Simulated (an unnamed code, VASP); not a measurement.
One calculation of SrCdSiS4, two programs

```xyz
14
Lattice="10.2539 0.0000 0.0000 0.0000 5.0393 3.1592 0.0000 -5.0393 3.1592" Properties=species:S:1:pos:R:3 pbc="T T T"
Sr    0.0000    0.0000    0.0089
Sr    5.1270    0.0000    0.0089
Cd    7.6904   -1.6731    2.7838
Cd    2.5635    1.6731    2.7838
Si    7.6904    2.2014    3.0909
Si    2.5635   -2.2014    3.0909
S     4.2863   -2.2752    4.3646
S     5.9676    2.2752    4.3646
S     0.8406   -2.2752    4.3646
S     9.4133    2.2752    4.3646
S     7.6904   -0.9949    5.1324
S     2.5635    0.9949    5.1324
S     7.6904    0.6732    1.6246
S     2.5635   -0.6732    1.6246
```

Alike in both runs: functional PBEsol; k mesh 4 × 4 × 4; occupations gaussian, width 0.02 eV; no spin polarisation.

The unnamed code relaxed the structure, and its values are those at the end. VASP's run is a single point on that final structure, the one shown.

```csv
,VASP,unnamed code
version,VASP 6.6.1,unnamed code
potentials or method,"VASP PAW PBE potentials, release 64 (Sr_sv, Cd, Si, S)","scalar-relativistic, plane waves, PAW"
plane-wave cutoff (eV),500,420
valence electrons in the cell,100,116
```

|  | VASP | unnamed code | unnamed code less VASP |
| --- | --- | --- | --- |
| gap on the k mesh at the Fermi level (eV) | 2.73 | 2.73 | -0.006 |
| least direct gap on the mesh (eV) | 2.79 | 2.78 | -0.010 |
| pressure (GPa) | 0.2 | 0.0 | -0.16 |
| rms of the force components (eV/Å) | 0.015 | 0.001 | -0.0145 |

VASP's potentials were made for PBE, not for PBEsol. The functional is the same, so the differences come from potentials, cutoffs and numerics. VASP's potentials hold 100 valence electrons a cell and the unnamed code's 116, so a difference there can come from the potentials and not from the codes.

How long it took:

- unnamed code: 51 s of wall time on 8 threads of an Intel Xeon Platinum 8488C (Sapphire Rapids), started by `dft run input.yaml --threads 8 --pin off --max-ram 22528MiB --backend cpu --events-out ev --progress --plain --runs-dir out`.

Each time is that of a single run on a host shared with other jobs, which can slow it. The unnamed code's time covers its whole relaxation, of 8 steps. The unnamed code was a development build.
